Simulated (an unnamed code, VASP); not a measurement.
**Two plane-wave programs on Y3V**

```
Y V
1.0
     0.00000    3.81222    3.81222
     3.81222    0.00000    3.81222
     3.81222    3.81222    0.00000
Y V
3 1
Direct
  0.25000 0.25000 0.25000
  0.75000 0.75000 0.75000
  0.50000 0.50000 0.50000
  0.00000 0.00000 0.00000
```

Alike in both runs: task relaxation of cell and atoms; functional PBE; k mesh 10 × 10 × 10; occupations gaussian, width 0.1 eV; no spin polarisation.

|  | VASP | unnamed code |
| --- | --- | --- |
| version | VASP 6.6.1 | unnamed code |
| potentials or method | VASP PAW PBE potentials, release 64 (Y_sv, V_sv) | scalar-relativistic, plane waves, PAW |
| plane-wave cutoff (eV) | 600 | 420 |
| valence electrons in the cell | 46 | 46 |

VASP gave:

```
gap on the k mesh at the Fermi level, each at its own relaxed structure (eV)  : none
relaxed volume (Å³/atom)                                                      : 26.29
relaxed length of the cell vector where the two differ most in proportion (Å) : 5.298
```

Question: Estimate the unnamed code's values.

Answer: gap on the k mesh at the Fermi level, each at its own relaxed structure (eV): none; relaxed volume (Å³/atom): 26.36; relaxed length of the cell vector where the two differ most in proportion (Å): 5.303.

A gap of «none» marks a metal or a gap that the smearing closes.

Run times:

|  | VASP | unnamed code |
| --- | --- | --- |
| wall time | not given | 75 s |
| run on | 1 core | 1 thread |
| processor | Intel Xeon Platinum 8375C (Ice Lake) | Intel Xeon at 2.5 GHz (Skylake/Cascade Lake) |
| launch command | `mpirun -np 1 vasp_std > vasp.out` | `dft run input.yaml --threads 1 --pin off --max-ram 2560MiB --backend cpu --events-out ev --progress --plain --runs-dir out` |

Each run was timed once on a shared host, so it is rough. The unnamed code's time covers its whole relaxation, of 4 steps. The unnamed code was a development build. These times show the scale of the cost.
